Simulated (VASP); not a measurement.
Wanted: the native input for a VASP 6.6.1 run.

| Property | Result |
| --- | --- |
| Task | single point |
| Functional | PBE |
| Potentials or basis | VASP PAW PBE potentials, release 64 (Bi_d) |
| Cutoff | 400 eV |
| k mesh | 6 × 6 × 1 |
| Occupations | gaussian, width 0.1 eV |
| Spin | no spin polarisation |
| Dipole correction | yes |
| Further INCAR settings | ALGO = Normal; EDIFF = 1e-06; NBANDS = 14; NELMDL = -8 |

The structure of Bi lies in POSCAR:

```
Bi
1.0
    3.3393091039     -0.0000000029      0.0000000000
   -1.6696545495      2.8919265165      0.0000000000
    0.0000000000      0.0000000000     23.8000000000
Bi
1
Direct
    0.0000000000      0.0000000000      0.2941176471
```

The cell was generated, and may not be a known phase.

These files were run (other wordings do the same):

INCAR

```
PREC = Accurate ; ENCUT = 400
EDIFF = 1E-6 ; ISMEAR = 0
SIGMA = 0.1 ; LREAL = F
LASPH = T ; NELM = 120
ALGO = Normal ; ISIF = 2
LWAVE = F ; LCHARG = F
LDIPOL = T ; IDIPOL = 3
DIPOL = 0.5 0.5 0.294 ; GGA = PE
NBANDS = 14 ; GGA_COMPAT = F
NELMDL = -8
```

KPOINTS

```
regular mesh
0
Gamma
  6 6 1
```

Potentials or basis: VASP PAW PBE potentials, release 64 (Bi_d).

Command:

```sh
$ cat potpaw_PBE.64/Bi_d/POTCAR > POTCAR
$ mpirun -np 1 vasp_std > vasp.out
```

Results of the run:

| Item | Value |
| --- | --- |
| Band gap on the k mesh | zero (an odd number of electrons rules out a gap without spin polarisation) |

Caveat: the k points lie up to 0.36 Å⁻¹ apart, too coarse for converged energies and pressures of a metal; spin-orbit coupling is left out, which moves the levels of the heavy elements.

Run time: 18 s on 1 thread of Intel(R) Xeon(R) Processor (Emerald Rapids), on a shared host, peak memory 0.27 GiB.
